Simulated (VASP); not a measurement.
Here is a VASP 6.6.1 calculation.

The input INCAR:

```
PREC = Accurate ; ENCUT = 520
EDIFF = 1E-6 ; ISMEAR = 0
SIGMA = 0.15 ; LREAL = False
LASPH = True ; NELM = 80
ALGO = Normal ; ISIF = 2
LWAVE = False ; LCHARG = True
GGA = CA ; LELF = True
LVHAR = True ; NBANDS = 18
```

File KPOINTS:

```
Automatic mesh
0
Gamma
  18 18 18
```

POSCAR

```
Si2W
1.0
   -1.6685459133      1.6685459133      3.5416555556
    1.6685459133     -1.6685459133      3.5416555556
    1.6685459133      1.6685459133     -3.5416555556
Si W
2 1
Direct
    0.3239472109      0.3239472109      0.0000000000
    0.6760527891      0.6760527891      0.0000000000
    0.0000000000      0.0000000000      0.0000000000
```

Potentials or basis: VASP PAW LDA potentials, release 64 (Si, W_sv).

The run is started by

```bash
$ cat potpaw_LDA.64/Si/POTCAR potpaw_LDA.64/W_sv/POTCAR > POTCAR
$ mpirun -np 1 vasp_std > vasp.out
```

Problem. Predict the band gap on the k mesh.

Solution. Zero (bands 11 and 12 overlap by 0.88 eV).

Problem. What does it give for the largest force?

Solution. 2.874 eV/Å.

Problem. Estimate the pressure.

Solution. 11.2 GPa.

Forces in eV/Å, atoms in the order of the input:
```
Si   0.000  0.000  2.874
Si   0.000  0.000 -2.874
W    0.000  0.000  0.000
```

Caveat: the stress differs along the axes, from -16 to 66 GPa; spin-orbit coupling is left out, which moves the levels of the heavy elements; forces of over 1 eV/Å act on the atoms, so gaps and moduli don't describe the material at rest.

Cost: the LDA single point behind this (3 atoms in its input) needed 96 s on one MPI rank of Intel Xeon 6975P-C (Granite Rapids). The host was shared, so the time is rough.
